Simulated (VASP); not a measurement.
# CoSi: relaxation of the atoms with PBE

CoSi:

```
Co Si
1.0
     4.47472    0.00000    0.00000
     0.00000    4.47472    0.00000
     0.00000    0.00000    4.47472
Co Si
4 4
Direct
  0.14502 0.14502 0.14502
  0.35498 0.85498 0.64502
  0.64502 0.35498 0.85498
  0.85498 0.64502 0.35498
  0.84316 0.84316 0.84316
  0.65684 0.15684 0.34316
  0.34316 0.65684 0.15684
  0.15684 0.34316 0.65684
```

```yaml
Program: VASP 6.6.1
Task: relaxation of the atoms
Functional: PBE
Potentials_or_basis: VASP PAW PBE potentials, release 64 (Co, Si)
Cutoff: 520 eV
k_mesh: 8 × 8 × 8
Occupations: gaussian, width 0.1 eV
Spin: no spin polarisation
Dipole_correction: no
Further_INCAR_settings: ALGO = Fast; EDIFF = 1e-07; IBRION = 2; EDIFFG = -0.01; NSW = 50
```

```
Energy gained by relaxing    : 0.2 meV/atom
Ionic steps                  : 5
Pressure after relaxing      : -6.1 GPa
Largest force after relaxing : 0.004 eV/Å
Band gap on the k mesh       : zero (bands 26 and 27 overlap by 0.20 eV)
```

Forces in eV/Å, atoms in the order of the input:
```
Co  -0.001 -0.001 -0.001
Co   0.001  0.001 -0.001
Co  -0.001  0.001  0.001
Co   0.001 -0.001  0.001
Si   0.002  0.002  0.002
Si  -0.002 -0.002  0.002
Si   0.002 -0.002 -0.002
Si  -0.002  0.002 -0.002
```

Step by step:
| step | energy change (eV) | largest force (eV/Å) | pressure (GPa) |
| --- | --- | --- | --- |
| 1 | 0.0000 | 0.0603 | -6.33 |
| 2 | -0.0008 | 0.0428 | -6.25 |
| 3 | -0.0013 | 0.0158 | -6.16 |
| 4 | -0.0014 | 0.0171 | -6.15 |
| 5 | -0.0014 | 0.0040 | -6.12 |

Final structure:
```yaml
crystal:
  lattice:
    - [4.47472, 0.00000, 0.00000]
    - [0.00000, 4.47472, 0.00000]
    - [0.00000, 0.00000, 4.47472]
  atoms:
    - { symbol: Co, position: [0.14377, 0.14377, 0.14377] }
    - { symbol: Co, position: [0.35623, 0.85623, 0.64377] }
    - { symbol: Co, position: [0.64377, 0.35623, 0.85623] }
    - { symbol: Co, position: [0.85623, 0.64377, 0.35623] }
    - { symbol: Si, position: [0.84268, 0.84268, 0.84268] }
    - { symbol: Si, position: [0.65732, 0.15732, 0.34268] }
    - { symbol: Si, position: [0.34268, 0.65732, 0.15732] }
    - { symbol: Si, position: [0.15732, 0.34268, 0.65732] }
```

Levels at points of the mesh, in eV from the Fermi level:
| k point | band 22 | band 23 | band 24 | band 25 | band 26 | band 27 | band 28 | band 29 | band 30 | band 31 |
| --- | --- | --- | --- | --- | --- | --- | --- | --- | --- | --- |
| (0.00, 0.00, 0.00) | -0.89 | -0.76 | -0.76 | -0.03 | -0.03 | -0.03 | 2.34 | 2.34 | 2.34 | 2.81 |
| (0.50, 0.00, 0.00) | -1.01 | -0.64 | -0.64 | -0.47 | -0.47 | 0.95 | 0.95 | 1.37 | 1.37 | 4.15 |
| (0.50, 0.50, 0.00) | -1.45 | -0.98 | -0.98 | -0.05 | -0.05 | 0.53 | 0.53 | 1.87 | 1.87 | 2.39 |
| (0.50, 0.50, 0.50) | -1.18 | -1.18 | -1.18 | -0.23 | -0.23 | -0.23 | -0.23 | 5.18 | 5.18 | 5.18 |

Wall time 6.5 min on 1 thread of Oxide Virtual Turin-like Processor, on a shared host, peak memory 0.24 GiB.

Caveat: the run has no spin polarisation. Spin polarisation is off, so any magnetic state and its effect on volume and gap are missing.
